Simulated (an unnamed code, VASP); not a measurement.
**One calculation of FePt, two programs**

Contents of POSCAR:

```
FePt
1.0
   -1.8829287838     -1.8829287838     -3.8139328512
   -1.8829287838     -3.8139328512     -1.8829287838
   -3.8139328512     -1.8829287838     -1.8829287838
Fe Pt
1 1
Direct
    0.0000000000      0.0000000000      0.0000000000
    0.5000000000      0.5000000000      0.5000000000
```

INCAR.step1

```
ALGO = Normal ; EDIFF = 1E-4
ENCUT = 520 ; GGA = PE
ISMEAR = 0 ; LASPH = T
LCHARG = F ; LREAL = F
LWAVE = T ; NBANDS = 16
NELM = 60 ; PREC = Accurate
SIGMA = 0.1
```

File INCAR.step2:

```
ALGO = Normal ; EDIFF = 1E-6
ENCUT = 520 ; ISIF = 2
ISMEAR = 0 ; ISTART = 1
LASPH = T ; LCHARG = F
LMIXTAU = T ; LREAL = F
LWAVE = F ; METAGGA = R2SCAN
NBANDS = 16 ; NELM = 60
PREC = Accurate ; SIGMA = 0.1
```

KPOINTS

```
k-points
0
Gamma
  18 18 18
```

Input for the unnamed code:

```yaml
crystal:
  lattice:
    - [1.8829287838, 1.8829287838, 3.8139328512]
    - [1.8829287838, 3.8139328512, 1.8829287838]
    - [3.8139328512, 1.8829287838, 1.8829287838]
  atoms:
    - { symbol: Fe, position: [0.0, 0.0, 0.0] }
    - { symbol: Pt, position: [0.5, 0.5, 0.5] }
basis:
  ecutwfc: 500
kpoints:
  mp_grid: { grid: [18, 18, 18] }
hamiltonian:
  xc: r2scan
scf:
  occupations: { method: gaussian, width: 0.1 }
  lower_state_search: "off"
output:
  forces: true
  stress: true
  eigenvalues: true
```

Alike in both runs: task single point; functional r2SCAN; k mesh 18 × 18 × 18; occupations gaussian, width 0.1 eV; no spin polarisation.

|  | VASP | unnamed code |
| --- | --- | --- |
| version | VASP 6.6.1 | unnamed code |
| potentials or method | VASP PAW PBE potentials, release 64 (Fe, Pt) | scalar-relativistic, plane waves, PAW |
| plane-wave cutoff (eV) | 520 | 500 |
| valence electrons in the cell | 18 | 34 |

The unnamed code gave:

| Property | Result |
| --- | --- |
| gap on the k mesh at the Fermi level (eV) | none |
| pressure (GPa) | -21.0 |

Task: Which values does VASP return?

Result: gap on the k mesh at the Fermi level (eV): none; pressure (GPa): -20.5.

VASP's potentials were made for PBE, not for r2SCAN. A gap of «none» marks a metal or a gap that the smearing closes. The functional is the same, so the differences come from potentials, cutoffs and numerics. VASP's potentials hold 18 valence electrons a cell and the unnamed code's 34, so a difference there can come from the potentials and not from the codes.

Spin-orbit coupling is off throughout.

Cost of the runs:

|  | unnamed code | VASP |
| --- | --- | --- |
| wall time | 32 s | not given |
| run on | 1 thread | 1 core |
| processor | AMD EPYC 7R43 (Zen 3) | AMD EPYC 9R45 (Zen 5) |
| launch command | `dft run input.yaml --threads 1 --pin off --max-ram 2560MiB --backend cpu --events-out ev --progress --plain --runs-dir out` | `mpirun -np 1 vasp_std > vasp.out` |

Each run was timed once on a host shared with other jobs, which can slow it. A run may also have computed things that aren't shown. The unnamed code was a development build.
